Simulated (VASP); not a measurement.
# InAs in VASP: a series of runs

Runs on InAs. Level: PBE+D3(BJ). Tasks: single point.

Everything below comes from runs of VASP 6.6.1. Logs are shortened: lines on timing, memory, paths and dates and some standing lists are left out, and cuts for length are marked.

## 1. The cell of the first run

The cell holds a slab with vacuum, 4 atoms: a = 4.335 Å, b = 4.335 Å, c = 18.839 Å, α = 90.00°, β = 90.00°, γ = 120.00°.

## 2. Single point, PBE+D3(BJ) (layers slid over each other)

Input file INCAR:

```
ALGO = Normal
DIPOL = 0.5 0.5 0.380
EDIFF = 1E-6
ENCUT = 400
GGA = PE
GGA_COMPAT = False
IDIPOL = 3
ISIF = 2
ISMEAR = 0
IVDW = 12
LASPH = True
LCHARG = False
LDIPOL = True
LREAL = False
LWAVE = False
NBANDS = 26
NELM = 120
NELMDL = -8
PREC = Accurate
SIGMA = 0.05
```

Input file KPOINTS:

```
k-points
0
Gamma
  6 6 1
```

Input file POSCAR:

```
InAs
1.0
    4.3353547912      0.0000000000      0.0000000000
   -2.1676773956      3.7545273836      0.0000000000
    0.0000000000      0.0000000000     18.8390652132
In As
2 2
Direct
    0.3333333333      0.6666666667      0.2744049425
    1.3333333333     -0.3333333333      0.5201460424
    0.6666666667      0.3333333333      0.2388653550
    1.0000000000      0.0000000000      0.4846064549
```

Potentials or basis: VASP PAW PBE potentials, release 64 (In_d, As).

The run is started by

```console
$ cat potpaw_PBE.64/In_d/POTCAR potpaw_PBE.64/As/POTCAR > POTCAR
$ mpirun -np 1 vasp_std > vasp.out
```

OUTCAR:

```text
EDIFF = 1E-6
   ENCUT = 400
   GGA = PE
   ISIF = 2
   ISMEAR = 0
   IVDW = 12
   LASPH = True
   LREAL = False
   NELM = 120
   NELMDL = -8
   PREC = Accurate
 IVDW          = 12

 ion  position               nearest neighbor table
   1  0.333  0.667  0.274-   3 2.59   3 2.59   3 2.59
   2  0.333  0.667  0.520-   4 2.59   4 2.59   4 2.59
   3  0.667  0.333  0.239-   1 2.59   1 2.59   1 2.59
   4  0.000  0.000  0.485-   2 2.59   2 2.59   2 2.59

  LATTYP: Found a hexagonal cell.
 ALAT       =     4.3353547912
 C/A-ratio  =     4.3454494777

  Lattice vectors:

 A1 = (   4.3353547912,   0.0000000000,   0.0000000000)
 A2 = (  -2.1676773956,   3.7545273836,   0.0000000000)
 A3 = (   0.0000000000,   0.0000000000,  18.8390652132)

Analysis of symmetry for initial positions (statically):
=====================================================================
 Subroutine PRICEL returns:
 Original cell was already a primitive cell.

 Routine SETGRP: Setting up the symmetry group for a
 hexagonal supercell.

 Subroutine GETGRP returns: Found  6 space group operations
 (whereof  6 operations were pure point group operations)
 out of a pool of 24 trial point group operations.

The static configuration has the point symmetry C_3v.

Analysis of symmetry for dynamics (positions and initial velocities):
=====================================================================
 Subroutine PRICEL returns:
 Original cell was already a primitive cell.

 Routine SETGRP: Setting up the symmetry group for a
 hexagonal supercell.

 Subroutine GETGRP returns: Found  6 space group operations
 (whereof  6 operations were pure point group operations)
 out of a pool of 24 trial point group operations.

The dynamic configuration has the point symmetry C_3v.

 Subroutine INISYM returns: Found  6 space group operations
 (whereof  6 operations are pure point group operations),
 and found     1 'primitive' translations

----------------------------------------------------------------------------------------

                                     Primitive cell

  volume of cell :     306.6474

  direct lattice vectors                    reciprocal lattice vectors
     4.335354791  0.000000000  0.000000000     0.230661629  0.133172554  0.000000000
    -2.167677396  3.754527384  0.000000000     0.000000000  0.266345108  0.000000000
     0.000000000  0.000000000 18.839065213     0.000000000  0.000000000  0.053081190

  length of vectors
     4.335354791  4.335354791 18.839065213     0.266345108  0.266345108  0.053081190

  position of ions in fractional coordinates (direct lattice)
     0.333333333  0.666666667  0.274404942
     0.333333333  0.666666667  0.520146042
     0.666666667  0.333333333  0.238865355
     0.000000000  0.000000000  0.484606455

  ion indices of the primitive-cell ions
   primitive index   ion index
                 1           1
                 2           2
                 3           3
                 4           4

----------------------------------------------------------------------------------------

 KPOINTS: k-points

Automatic generation of k-mesh.
 Grid dimensions read from file:
 generate k-points for:    6    6    1

 Generating k-lattice:

  Cartesian coordinates                     Fractional coordinates (reciprocal lattice)
     0.038443605  0.022195426  0.000000000     0.166666667 -0.000000000  0.000000000
     0.000000000  0.044390851  0.000000000     0.000000000  0.166666667  0.000000000
     0.000000000  0.000000000  0.053081190     0.000000000  0.000000000  1.000000000

  Length of vectors
     0.044390851  0.044390851  0.053081190

  Shift w.r.t. Gamma in fractional coordinates (k-lattice)
     0.000000000  0.000000000  0.000000000

 Subroutine IBZKPT returns following result:
 ===========================================

 Found      7 irreducible k-points:

 Following reciprocal coordinates:
            Coordinates               Weight
  0.000000  0.000000  0.000000      1.000000
  0.166667  0.000000  0.000000      6.000000
  0.333333  0.000000  0.000000      6.000000
  0.500000  0.000000  0.000000      3.000000
  0.166667  0.166667  0.000000      6.000000
  0.333333  0.166667  0.000000     12.000000
  0.333333  0.333333  0.000000      2.000000
   k-points           NKPTS =      7   k-points in BZ     NKDIM =      7   number of bands    NBANDS=     26
   number of dos      NEDOS =    301   number of ions     NIONS =      4
   total plane-waves  NPLWV =  98784
   dimension x,y,z NGX =    28 NGY =   28 NGZ =  126
   dimension x,y,z NGXF=    56 NGYF=   56 NGZF=  252
   ions per type =               2   2
   NGX,Y,Z   is equivalent  to a cutoff of  10.74, 10.74, 11.12 a.u.
   NGXF,Y,Z  is equivalent  to a cutoff of  21.47, 21.47, 22.24 a.u.
 SYSTEM =  unknown system
   PREC   = accura    normal or accurate (medium, high low for compatibility)
   ISTART =      0    job   : 0-new  1-cont  2-samecut
   ICHARG =      2    charge: 1-file 2-atom 10-const
   ISPIN  =      1    spin polarized calculation?
   LNONCOLLINEAR =      F non collinear calculations
   LSORBIT =      F    spin-orbit coupling
   LASPH  =      T    aspherical Exc in radial PAW
   ENCUT  =  400.0 eV  29.40 Ry    5.42 a.u.   7.07  7.07 30.72*2*pi/ulx,y,z
   NELM   =    120;   NELMIN=  2; NELMDL= -8     # of ELM steps
   EDIFF  = 0.1E-05   stopping-criterion for ELM
   LREAL  =      F    real-space projection
   EDIFFG = 0.1E-04   stopping-criterion for IOM
   NSW    =      0    number of steps for IOM
   IBRION =     -1    ionic relax: 0-MD 1-quasi-New 2-CG
   NFREE  =      0    steps in history (QN), initial steepest desc. (CG)
   ISIF   =      2    stress and relaxation
   ISYM   =      2    0-nonsym 1-usesym 2-fastsym
   POTIM  = 0.5000    time-step for ionic-motion
   TEBEG  =    0.0;   TEEND  =   0.0 temperature during run
   PSTRESS=    0.0 pullay stress
   NELECT =      36.0000    total number of electrons
   NUPDOWN=      -1.0000    fix difference up-down
   EMIN   =  10.00;   EMAX   =-10.00  energy-range for DOS
   EFERMI =   0.00;   METHOD = LEGACY
   ISMEAR =     0;   SIGMA  =   0.05  broadening in eV -4-tet -1-fermi 0-gaus
   EFERMI_NEDOS =   21; number of points for ismear=-14 and -15
   IALGO  =     38    algorithm
   IMIX   =      4    mixing-type and parameters
     AMIX     =   0.40;   BMIX     =  1.00
     AMIX_MAG =   1.60;   BMIX_MAG =  1.00
  volume/ion in A,a.u.               =      76.66       517.34
  Fermi-wavevector in a.u.,A,eV,Ry     =   0.801609  1.514821  8.742790  0.642577
  Thomas-Fermi vector in A             =   1.909129
   LORBIT       =      0    0 simple, 1 ext, 2 COOP (PROOUT), +10 PAW based schemes
   GGA     = PE    functional components
   LHFCALC =     F    Hartree Fock is set to
   AEXX    =    0.0000 exact exchange contribution
   IVDW    =    12    specifies the selected vdW correction
   LEPSILON=     F    determine dielectric tensor
   LRPA    =     F    only Hartree local field effects (RPA)
 non-spin polarized calculation
 Gauss-broadening in eV      SIGMA  =   0.05
  energy-cutoff  :      400.00
  volume of cell :      306.65
 maximum number of plane-waves:      5613
   NGX = 15   NGY = 15   NGZ = 61

 number of electron      36.0000003 magnetization

 dipolmoment           0.000000      0.000000     -0.153144 electrons x Angstroem

 Free energy of the ion-electron system (eV)
  ---------------------------------------------------
  ext. energy  EPLUGINS =         0.00000000
  ---------------------------------------------------
  free energy    TOTEN  =       -13.83893976 eV

  energy without entropy =      -13.83837583  energy(sigma->0) =      -13.83865780

 E-fermi :  -1.3089     XC(G=0):  -4.1965

 val. band max:       -1.3736298553   @ k =   0.0000   0.0000   0.0000
 cond. band min:      -1.2564052654   @ k =   0.0000   0.0000   0.0000
 fundamental gap:      0.1172245899
 Fermi energy:        -1.3089182096

 k-point     1 :       0.0000    0.0000    0.0000
  band No.  band energies     occupation
      1     -16.2190      2.00000
      2     -16.1049      2.00000
      3     -16.1049      2.00000
      4     -16.0192      2.00000
      5     -16.0192      2.00000
      6     -15.4593      2.00000
[... 18 lines left out ...]
     25       2.9587      0.00000
     26       3.6154      0.00000

 k-point     2 :       0.1667    0.0000    0.0000
  band No.  band energies     occupation
      1     -16.2149      2.00000
      2     -16.1141      2.00000
      3     -16.1001      2.00000
      4     -16.0233      2.00000
      5     -16.0106      2.00000
      6     -15.4552      2.00000
[... 18 lines left out ...]
     25       3.4677      0.00000
     26       3.6373      0.00000

 k-point     3 :       0.3333    0.0000    0.0000
  band No.  band energies     occupation
      1     -16.2188      2.00000
      2     -16.1211      2.00000
      3     -16.0942      2.00000
      4     -16.0310      2.00000
      5     -15.9895      2.00000
      6     -15.4589      2.00000
[... 18 lines left out ...]
     25       4.4044      0.00000
     26       4.9509      0.00000

 k-point     4 :       0.5000    0.0000    0.0000
  band No.  band energies     occupation
      1     -16.2265      2.00000
      2     -16.1193      2.00000
      3     -16.0926      2.00000
      4     -16.0343      2.00000
      5     -15.9775      2.00000
      6     -15.4665      2.00000
[... 18 lines left out ...]
     25       5.0170      0.00000
     26       5.2039      0.00000

 k-point     5 :       0.1667    0.1667    0.0000
  band No.  band energies     occupation
      1     -16.2136      2.00000
      2     -16.1222      2.00000
      3     -16.0960      2.00000
      4     -16.0280      2.00000
      5     -15.9972      2.00000
      6     -15.4538      2.00000
[... 18 lines left out ...]
     25       3.3855      0.00000
     26       4.3873      0.00000

 k-point     6 :       0.3333    0.1667    0.0000
  band No.  band energies     occupation
      1     -16.2183      2.00000
      2     -16.1217      2.00000
      3     -16.0954      2.00000
      4     -16.0315      2.00000
      5     -15.9840      2.00000
      6     -15.4583      2.00000
[... 18 lines left out ...]
     25       4.4461      0.00000
     26       4.8446      0.00000

 k-point     7 :       0.3333    0.3333    0.0000
  band No.  band energies     occupation
      1     -16.2138      2.00000
      2     -16.1220      2.00000
      3     -16.0978      2.00000
      4     -16.0296      2.00000
      5     -15.9863      2.00000
      6     -15.4538      2.00000
[... 18 lines left out ...]
     25       4.4946      0.00000
     26       4.6896      0.00000

------------------------ aborting loop because EDIFF is reached ----------------------------------------

 vacuum level on the upper side and lower side of the slab       (xc-potential included)        -0.833         0.802

 Edisp (eV)   -0.70784

 E8    (eV) :    -0.3362

  FORCE on cell =-STRESS in cart. coord.  units (eV):
  Direction    XX          YY          ZZ          XY          YZ          ZX
  --------------------------------------------------------------------------------------
  -------------------------------------------------------------------------------------
  Total      -0.07275    -0.07275    -0.62001     0.00000    -0.00000     0.00000
  in kB      -0.38010    -0.38010    -3.23944     0.00000    -0.00000     0.00000
  external pressure =       -1.33 kB  Pullay stress =        0.00 kB

 VOLUME and BASIS-vectors are now :
 -----------------------------------------------------------------------------
  energy-cutoff  :      400.00
  volume of cell :      306.65
      direct lattice vectors                 reciprocal lattice vectors
     4.335354791  0.000000000  0.000000000     0.230661629  0.133172554  0.000000000
    -2.167677396  3.754527384  0.000000000     0.000000000  0.266345108  0.000000000
     0.000000000  0.000000000 18.839065213     0.000000000  0.000000000  0.053081190

 POSITION                                       TOTAL-FORCE (eV/Angst)
 -----------------------------------------------------------------------------------
     -0.00000      2.50302      5.16953         0.000000     -0.000000      0.132237
     -0.00000      2.50302      9.79907        -0.000000      0.000000     -0.014463
      2.16768      1.25151      4.50000         0.000000      0.000000      0.009189
      0.00000      0.00000      9.12953        -0.000000     -0.000000     -0.126963
 -----------------------------------------------------------------------------------
    total drift:                               -0.000002      0.000002     -0.001441

  FREE ENERGIE OF THE ION-ELECTRON SYSTEM (eV)
  ---------------------------------------------------
  free  energy   TOTEN  =       -14.5467760725 eV

  energy  without entropy=      -14.5462121402  energy(sigma->0) =      -14.54649411

 vacuum level on the upper side and lower side of the slab         2.377         4.078
```

Run time: 66 s. Hardware: 1 thread of Intel Xeon 8481C, shared host; peak memory 0.32 GiB.

Results:

| Quantity | Value |
| --- | --- |
| Free energy | -14.5468 eV |
| Largest force | 0.132 eV/Å |
| Band gap on the k mesh | 0.12 eV |
| Dispersion energy per atom | -0.177 eV |

Forces in eV/Å, atoms in the order of the input:
```
In   0.000  0.000  0.132
In   0.000  0.000 -0.014
As   0.000  0.000  0.009
As   0.000  0.000 -0.127
```

Caveat: the cell differs from its parent crystal (layers slid over each other); semilocal functionals underestimate gaps, and a narrow one can read as zero; spin-orbit coupling is left out, which moves the levels of the heavy elements.

## 3. Single point, PBE+D3(BJ) (layers slid over each other)

Input file INCAR:

```
SYSTEM = InAs
ALGO = Normal
DIPOL = 0.5 0.5 0.373
EDIFF = 1E-6
ENCUT = 400
GGA = PE
GGA_COMPAT = .False.
IDIPOL = 3
ISIF = 2
ISMEAR = 0
IVDW = 12
LASPH = .True.
LCHARG = .False.
LDIPOL = .True.
LREAL = .False.
LWAVE = .False.
NBANDS = 26
NELM = 120
NELMDL = -8
PREC = Accurate
SIGMA = 0.05
```

Input file KPOINTS:

```
k-points
0
Gamma
  6 6 1
  0 0 0
```

Input file POSCAR:

```
InAs
1.0
    4.3353547912      0.0000000000      0.0000000000
   -2.1676773956      3.7545273836      0.0000000000
    0.0000000000      0.0000000000     18.8390652132
In As
2 2
Direct
    0.3333333333      0.6666666667      0.2744049425
    1.3333333333     -0.3333333333      0.5068757449
    0.6666666667      0.3333333333      0.2388653550
    1.0000000000      0.0000000000      0.4713361574
```

Potentials or basis: VASP PAW PBE potentials, release 64 (In_d, As).

The run is started by

```console
$ cat potpaw_PBE.64/In_d/POTCAR potpaw_PBE.64/As/POTCAR > POTCAR
$ mpirun -np 1 vasp_std > vasp.out
```

It took 79 s on 1 thread of Intel Xeon 8481C, shared host; peak memory 0.31 GiB.

Results (log left out):

* Free energy: -14.5836 eV
* Largest force: 0.156 eV/Å
* Band gap on the k mesh: 0.15 eV
* Dispersion energy per atom: -0.184 eV

Forces in eV/Å, atoms in the order of the input:
```
In   0.000  0.000  0.141
In   0.000  0.000  0.005
As   0.000  0.000  0.010
As   0.000  0.000 -0.156
```

Levels at points of the mesh, in eV from the valence-band top:
```csv
k point,band 14,band 15,band 16,band 17,band 18,band 19,band 20,band 21,band 22,band 23
"(0.00, 0.00, 0.00)",-2.19,-0.77,-0.77,0.00,0.00,0.15,0.86,2.45,4.08,4.22
"(0.50, 0.00, 0.00)",-5.01,-2.01,-1.28,-1.23,-0.53,0.97,1.41,2.23,2.90,5.06
```

Caveat: the cell differs from its parent crystal (layers slid over each other); semilocal functionals underestimate gaps, and a narrow one can read as zero; spin-orbit coupling is left out, which moves the levels of the heavy elements.
